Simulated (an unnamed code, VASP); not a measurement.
# PtWC3 in VASP and in the unnamed code

```xyz
5
Lattice="3.8749 0.0000 0.0000 0.0000 3.8749 0.0000 0.0000 0.0000 3.8749" Properties=species:S:1:pos:R:3 pbc="T T T"
Pt    1.9375    1.9375    1.9375
W     0.0000    0.0000    0.0000
C     0.0000    1.9375    1.9375
C     1.9375    0.0000    1.9375
C     1.9375    1.9375    0.0000
```

Change from the starting cell: species swapped into the RbMgF3 type (Pm-3m, No. 221).

Alike in both runs: task single point; functional PBE; k mesh 4 × 4 × 4; occupations gaussian, width 0.1 eV; no spin polarisation.

```csv
,VASP,unnamed code
version,VASP 6.6.1,unnamed code
potentials or method,"VASP PAW PBE potentials, release 64 (Pt, W_sv, C)","scalar-relativistic, plane waves, PAW"
plane-wave cutoff (eV),600,420
valence electrons in the cell,36,44
```

```csv
,VASP,unnamed code,unnamed code less VASP
gap on the k mesh at the Fermi level (eV),none,none,-
pressure (GPa),9.6,9.5,-0.02
```

A gap of «none» marks a metal or a gap that the smearing closes. VASP's potentials hold 36 valence electrons a cell and the unnamed code's 44, so a difference there can come from the potentials and not from the codes.

The k mesh is coarse, so the values compare programs but aren't converged. Spin-orbit coupling is off throughout.

Run times:

- unnamed code: 2.3 s of wall time on 1 thread of an Arm Neoverse N1, started by `dft run input.yaml --threads 1 --pin off --max-ram 2048MiB --backend cpu --events-out ev --progress --plain --runs-dir out`.

Each run was timed once on a shared host, so it is rough. A time includes anything else that the run computed. The unnamed code was a development build. These times show the scale of the cost.
